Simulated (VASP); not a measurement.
# LiBe16 (a cell with a defect) in VASP: notebook, part 2 of 2

VASP 6.6.1.

## 3. Single point, r2SCAN

The input, POSCAR:

```
LiBe16
1.0
   -2.2900000000     -3.9663960000      0.0000000000
    3.4350000000     -1.9831980000      0.0000000000
    0.0000000000      0.0000000000      7.1768600000
Be Li
16 1
Direct
    0.7509073870      0.4814092915     -0.0290374899
    0.4978828977      0.3347065024      0.2303255184
    0.7310739924      0.4657235641      0.4545340163
    0.5002595826      0.3853817887      0.7228992902
    0.4867959112      0.0080272596      0.0166384742
    0.2536122402      0.8331918573      0.2483384098
    0.5014783519     -0.0250432530      0.5115549140
    0.3026345918      0.8398416929      0.7724241521
    0.2538086073      0.4953018081     -0.0094648635
   -0.0003077410      0.3360882891      0.2277516909
    0.2552231835      0.4804204047      0.4717882194
    0.0587239247      0.2437702438      0.7498677695
    0.0067206697     -0.0253690441      0.0016346982
    0.7464918052      0.8394315091      0.2454953838
   -0.0001850432      0.0262152114      0.4776622367
    0.7135006140      0.9666926946      0.7852970519
   -0.0541290081      0.6580301518      0.6684392617
```

The input, INCAR.step1:

```
SYSTEM = LiBe16
PREC = Accurate ; ENCUT = 520
ISMEAR = 0 ; SIGMA = 0.1
LREAL = Auto ; LASPH = .TRUE.
NELM = 100 ; NBANDS = 32
GGA = PE ; ALGO = Normal
EDIFF = 1E-4 ; LWAVE = .TRUE.
LCHARG = .FALSE.
```

The input, INCAR.step2:

```
SYSTEM = LiBe16
PREC = Accurate ; ENCUT = 520
EDIFF = 1E-6 ; ISMEAR = 0
SIGMA = 0.1 ; LREAL = Auto
LASPH = .TRUE. ; NELM = 100
ALGO = Normal ; ISIF = 2
LWAVE = .FALSE. ; LCHARG = .TRUE.
METAGGA = R2SCAN ; LMIXTAU = .TRUE.
LELF = .TRUE. ; LVHAR = .TRUE.
NBANDS = 32 ; ISTART = 1
```

The input, KPOINTS:

```
Automatic mesh
0
G
  5 5 3
  0 0 0
```

Potentials or basis: VASP PAW PBE potentials, release 64 (Be, Li_sv).

Run with:

```console
$ cat potpaw_PBE.64/Be/POTCAR potpaw_PBE.64/Li_sv/POTCAR > POTCAR
$ cp INCAR.step1 INCAR
$ mpirun -np 1 vasp_std > vasp.out
$ cp INCAR.step2 INCAR
$ mpirun -np 1 vasp_std > vasp.out
```

OUTCAR:

```text
SYSTEM = LiBe16
   PREC = Accurate
   ENCUT = 520
   EDIFF = 1E-6
   ISMEAR = 0
   LREAL = Auto
   LASPH = .TRUE.
   NELM = 100
   ISIF = 2
   METAGGA = R2SCAN
   ISTART = 1

 ion  position               nearest neighbor table
   1  0.751  0.481  0.971-   4 2.15  10 2.24   5 2.26   2 2.27   9 2.28  13 2.29   9 2.31  12 2.32
                            13 2.34  16 2.35  17 2.45
   2  0.498  0.335  0.230-   3 2.00   5 2.01  11 2.14   9 2.15   1 2.27  14 2.27   6 2.28  10 2.28
                             6 2.29  10 2.30  14 2.31
   3  0.731  0.466  0.455-  17 1.98   2 2.00  10 2.10  14 2.11  15 2.14  11 2.18   4 2.22   7 2.25
                             7 2.31
   4  0.500  0.385  0.723-  16 1.98   8 2.05  12 2.11   1 2.15  11 2.16   3 2.22   7 2.23   9 2.27
                            17 2.34   8 2.37
   5  0.487  0.008  0.017-  16 1.97   2 2.01   8 2.06   6 2.09  14 2.14  13 2.21   9 2.22   1 2.26
                             9 2.30  13 2.39
   6  0.254  0.833  0.248-   5 2.09  11 2.13  15 2.16  13 2.17  14 2.26   7 2.27   2 2.28   9 2.28
                             2 2.29  10 2.29  10 2.31  14 2.32
   7  0.501  0.975  0.512-   8 2.15  16 2.19   4 2.23   3 2.25   6 2.27  14 2.28  11 2.28  15 2.30
                             3 2.31  11 2.32  15 2.32
[... 249 lines left out ...]
      4      -2.3737      2.00000
      5       0.6236      2.00000
      6       0.8268      2.00000
[... 757 lines left out ...]
     28      12.4446      0.00000
     29      12.8328      0.00000

 [... further k-points ...]

 [bands above 29 left out]

------------------------ aborting loop because EDIFF is reached ----------------------------------------

  FORCE on cell =-STRESS in cart. coord.  units (eV):
  Direction    XX          YY          ZZ          XY          YZ          ZX
  --------------------------------------------------------------------------------------
  -------------------------------------------------------------------------------------
  Total       10.0491513      8.1427516     12.3665328      0.5019911     -1.7643239      0.6479297
  in kB      123.4934560    100.0658174    151.9716268      6.1689404    -21.6816772      7.9623714
  external PRESSURE =     125.1769667 kB  Pullay stress =       0.0000000 kB

 VOLUME and BASIS-vectors are now :
 -----------------------------------------------------------------------------
  energy-cutoff  :      520.00
  volume of cell :      130.38
      direct lattice vectors                 reciprocal lattice vectors
    -2.290000000 -3.966396000  0.000000000    -0.109170306 -0.189088533  0.000000000
     3.435000000 -1.983198000  0.000000000     0.218340611 -0.126059022  0.000000000
     0.000000000  0.000000000  7.176860000     0.000000000  0.000000000  0.139336702

 POSITION                                       TOTAL-FORCE (eV/Angst)
 -----------------------------------------------------------------------------------
     -0.06594     -3.93313      6.96846        -0.027037      0.033549     -0.103037
      0.00957     -2.63859      1.65301         0.031499     -0.005513      0.024640
     -0.07440     -3.82335      3.26213        -0.050036     -0.046556     -0.045305
      0.17819     -2.74852      5.18815         0.083209     -0.018255     -0.046370
     -1.08719     -1.94675      0.11941         0.029887      0.046998      0.018334
      2.28124     -2.65831      1.78229        -0.039605      0.006919     -0.052958
[... 9 lines left out ...]
      1.68667     -4.74717      5.63597         0.385680     -0.128970      0.089344
      0.09429     -5.05670      4.79729         0.117046      0.239448      0.428999
 -----------------------------------------------------------------------------------
    total drift:                                0.003326     -0.006946      0.072672

  FREE ENERGIE OF THE ION-ELECTRON SYSTEM (eV)
  ---------------------------------------------------
  free  energy   TOTEN  =       -66.3810507631 eV

  energy  without entropy=      -66.3708286119  energy(sigma->0) =      -66.37593969
```

OUTCAR.step1:

```text
SYSTEM = LiBe16
   PREC = Accurate
   ENCUT = 520
   ISMEAR = 0
   LREAL = Auto
   LASPH = .TRUE.
[... 1061 lines left out ...]
      2.28124     -2.65831      1.78229        -0.044644      0.009586     -0.042283
[... 9 lines left out ...]
      1.68667     -4.74717      5.63597         0.389241     -0.093511      0.127021
      0.09429     -5.05670      4.79729         0.131365      0.219580      0.304777
 -----------------------------------------------------------------------------------
    total drift:                                0.009074     -0.001575     -0.003020

  FREE ENERGIE OF THE ION-ELECTRON SYSTEM (eV)
  ---------------------------------------------------
  free  energy   TOTEN  =       -56.9825970065 eV

  energy  without entropy=      -56.9716230028  energy(sigma->0) =      -56.97711000
```

It took 17 min on 1 thread of Intel Xeon Platinum 8488C (Sapphire Rapids), shared host; peak memory 0.29 GiB.

What came out:

```
Free energy            : -66.3811 eV
Largest force          : 0.505 eV/Å
Band gap on the k mesh : zero (an odd number of electrons rules out a gap without spin polarisation)
```

Forces on the atoms (eV/Å):
```
Be  -0.027  0.034 -0.103
Be   0.031 -0.006  0.025
Be  -0.050 -0.047 -0.045
Be   0.083 -0.018 -0.046
Be   0.030  0.047  0.018
Be  -0.040  0.007 -0.053
Be   0.016 -0.016 -0.021
Be  -0.153 -0.054 -0.076
Be   0.019  0.018  0.001
Be  -0.052  0.012 -0.050
Be   0.115  0.024  0.078
Be  -0.260 -0.136 -0.106
Be  -0.048  0.017 -0.052
Be  -0.021 -0.021 -0.035
Be  -0.145  0.029 -0.052
Be   0.386 -0.129  0.089
Li   0.117  0.239  0.429
```

Caveat: the cutoff is under 1.25 times the usual one of these potentials, so pressure, stress and relaxed cells hold a basis-set (Pulay) error; the PAW data sets were made with another functional, which shifts forces and pressure a little.

## 4. Single point, r2SCAN

The input, POSCAR:

```
LiBe16
1.0
   -2.2900000000     -3.9663960000      0.0000000000
    3.4350000000     -1.9831980000      0.0000000000
    0.0000000000      0.0000000000      7.1768600000
Be Li
16 1
Direct
    0.7472859862      0.5011682412     -0.0124136461
    0.5142638274      0.3261726826      0.2194558623
    0.6987367822      0.4947651328      0.4636908063
    0.4993442199      0.3595264232      0.7244620907
    0.5030879903     -0.0002481811      0.0058023983
    0.2497940661      0.8528370921      0.2651293184
    0.5004607003     -0.0502876263      0.5129952375
    0.2703644199      0.8688525536      0.7817615224
    0.2544516278      0.4947232104     -0.0096228713
   -0.0058629496      0.3597198968      0.2341192388
    0.2873560066      0.3691302053      0.4503966916
    0.0010407426      0.3076062010      0.7581114861
    0.0012192253     -0.0019286679      0.0081967601
    0.7468206493      0.8389785406      0.2453531210
   -0.0573296610      0.0904489305      0.4856168296
    0.7454523427      0.8540180101      0.7642055161
    0.0552408330      0.6767296966      0.5683902152
```

The input, INCAR.step1:

```
PREC = Accurate ; ENCUT = 520
ISMEAR = 0 ; SIGMA = 0.1
LREAL = Auto ; LASPH = T
NELM = 60 ; NBANDS = 32
GGA = PE ; ALGO = Normal
EDIFF = 1E-4 ; LWAVE = T
LCHARG = F
```

The input, INCAR.step2:

```
PREC = Accurate ; ENCUT = 520
EDIFF = 1E-6 ; ISMEAR = 0
SIGMA = 0.1 ; LREAL = Auto
LASPH = T ; NELM = 60
ALGO = Normal ; ISIF = 2
LWAVE = F ; LCHARG = F
METAGGA = R2SCAN ; LMIXTAU = T
NBANDS = 32 ; ISTART = 1
```

The input, KPOINTS:

```
regular mesh
0
Gamma
  5 5 3
```

Run with:

```console
$ cat potpaw_PBE.64/Be/POTCAR potpaw_PBE.64/Li_sv/POTCAR > POTCAR
$ cp INCAR.step1 INCAR
$ mpirun -np 1 vasp_std > vasp.out
$ cp INCAR.step2 INCAR
$ mpirun -np 1 vasp_std > vasp.out
```

It took 16 min on 1 thread of AMD EPYC 7R13 (Zen 3), shared host; peak memory 0.26 GiB.

The run converged. Its results:

```yaml
Free_energy: -66.3753 eV
Largest_force: 0.417 eV/Å
Band_gap_on_the_k_mesh: zero (an odd number of electrons rules out a gap without spin polarisation)
```

Forces on the atoms (eV/Å):
```
Be   0.039 -0.006  0.044
Be  -0.028 -0.049 -0.031
Be   0.153  0.054  0.063
Be  -0.013  0.016  0.010
Be  -0.030  0.004 -0.029
Be   0.030 -0.041  0.091
Be  -0.082  0.017  0.040
Be   0.052  0.045  0.042
Be   0.022  0.021  0.028
Be   0.050 -0.020  0.044
Be  -0.386  0.129 -0.095
Be   0.139 -0.025  0.048
Be   0.051 -0.012  0.040
Be  -0.021 -0.021 -0.006
Be   0.263  0.136  0.096
Be  -0.106 -0.021 -0.081
Li  -0.133 -0.225 -0.304
```

Levels at points of the mesh, in eV from the Fermi level:
```csv
k point,band 14,band 15,band 16,band 17,band 18,band 19,band 20,band 21
"(0.00, 0.00, 0.00)",-3.72,-3.26,-0.83,-0.44,0.24,0.59,0.83,1.34
```

Caveat: the cutoff is under 1.25 times the usual one of these potentials, so pressure, stress and relaxed cells hold a basis-set (Pulay) error; the PAW data sets were made with another functional, which shifts forces and pressure a little.

## 5. Single point, r2SCAN

The input, POSCAR:

```
LiBe16
1.0
   -2.2900000000     -3.9663960000      0.0000000000
    3.4350000000     -1.9831980000      0.0000000000
    0.0000000000      0.0000000000      7.1768600000
Be Li
16 1
Direct
    0.7473902529      0.5108881162     -0.0078606800
    0.5085001805      0.3426303969      0.2283445685
    0.6922585278      0.4948288293      0.4813571673
    0.5011185583      0.3543500724      0.7354121440
    0.5028730927      0.0075197619     -0.0026252428
    0.2524374821      0.8739379430      0.2503373342
    0.5150299816     -0.0808481346      0.5084819824
    0.2550940029      0.8796096846      0.7627605945
    0.2484851254      0.5110713063     -0.0075124776
   -0.0025029067      0.3602900564      0.2412386475
    0.2842474262      0.2832834370      0.4729728600
   -0.0029128060      0.3437606039      0.7519667375
   -0.0029245166      0.0165332917      0.0010910064
    0.7532867207      0.8384924572      0.2438006315
   -0.0888227512      0.0894107423      0.4957548287
    0.7586394706      0.8384076820      0.7539063044
    0.0931464184      0.6772417170      0.5159757889
```

The input, INCAR.step1:

```
SYSTEM = LiBe16
PREC = Accurate
ENCUT = 520
ISMEAR = 0
SIGMA = 0.1
LREAL = Auto
LASPH = .TRUE.
NELM = 80
NBANDS = 32
GGA = PE
ALGO = Normal
EDIFF = 1E-4
LWAVE = .TRUE.
LCHARG = .FALSE.
```

The input, INCAR.step2:

```
SYSTEM = LiBe16
PREC = Accurate
ENCUT = 520
EDIFF = 1E-6
ISMEAR = 0
SIGMA = 0.1
LREAL = Auto
LASPH = .TRUE.
NELM = 80
ALGO = Normal
ISIF = 2
LWAVE = .FALSE.
LCHARG = .TRUE.
METAGGA = R2SCAN
LMIXTAU = .TRUE.
LELF = .TRUE.
LVHAR = .TRUE.
NBANDS = 32
ISTART = 1
```

The input, KPOINTS:

```
Automatic mesh
0
G
  5 5 3
  0 0 0
```

Run with:

```console
$ cat potpaw_PBE.64/Be/POTCAR potpaw_PBE.64/Li_sv/POTCAR > POTCAR
$ cp INCAR.step1 INCAR
$ mpirun -np 1 vasp_std > vasp.out
$ cp INCAR.step2 INCAR
$ mpirun -np 1 vasp_std > vasp.out
```

It took 15 min on 1 thread of AMD EPYC 7R13 (Zen 3), shared host; peak memory 0.27 GiB.

The run converged. Its results:

```
Free energy            : -66.8217 eV
Largest force          : 0.312 eV/Å
Band gap on the k mesh : zero (an odd number of electrons rules out a gap without spin polarisation)
```

Forces on the atoms (eV/Å):
```
Be   0.028 -0.009  0.039
Be   0.044 -0.007  0.064
Be   0.026  0.056  0.096
Be  -0.016  0.015  0.074
Be   0.021 -0.008 -0.026
Be   0.036 -0.047 -0.081
Be  -0.092 -0.032 -0.012
Be   0.040  0.021 -0.060
Be   0.050 -0.004  0.026
Be   0.000 -0.013  0.032
Be  -0.240  0.134  0.127
Be   0.087 -0.026 -0.003
Be   0.051 -0.008 -0.015
Be  -0.010 -0.029  0.000
Be   0.102  0.091  0.039
Be  -0.046 -0.006 -0.028
Li  -0.081 -0.130 -0.272
```

Levels at points of the mesh, in eV from the Fermi level:
```csv
k point,band 14,band 15,band 16,band 17,band 18,band 19,band 20,band 21
"(0.00, 0.00, 0.00)",-3.74,-3.61,-1.02,0.20,0.27,0.67,0.83,1.69
```

Caveat: the cutoff is under 1.25 times the usual one of these potentials, so pressure, stress and relaxed cells hold a basis-set (Pulay) error; the PAW data sets were made with another functional, which shifts forces and pressure a little.

## 6. The runs side by side

```csv
cell,gap on the mesh (eV),largest force (eV/Å)
"as given, atomic positions A",none,0.30
"as given, atomic positions B",none,0.51
"as given, atomic positions C",none,0.42
"as given, atomic positions D",none,0.31
```

Alike in all rows: task single point; level r2SCAN; potentials or basis VASP PAW PBE potentials, release 64 (Be, Li_sv); no spin polarisation; k mesh 5 × 5 × 3; cutoff (eV) 520; smearing gaussian 0.1 eV.

Caveats: the cutoff is under 1.25 times the usual one of these potentials, so pressure, stress and relaxed cells hold a basis-set (Pulay) error; the PAW data sets were made with another functional, which shifts forces and pressure a little.

Absolute energies hang on the potentials; compare differences alone.
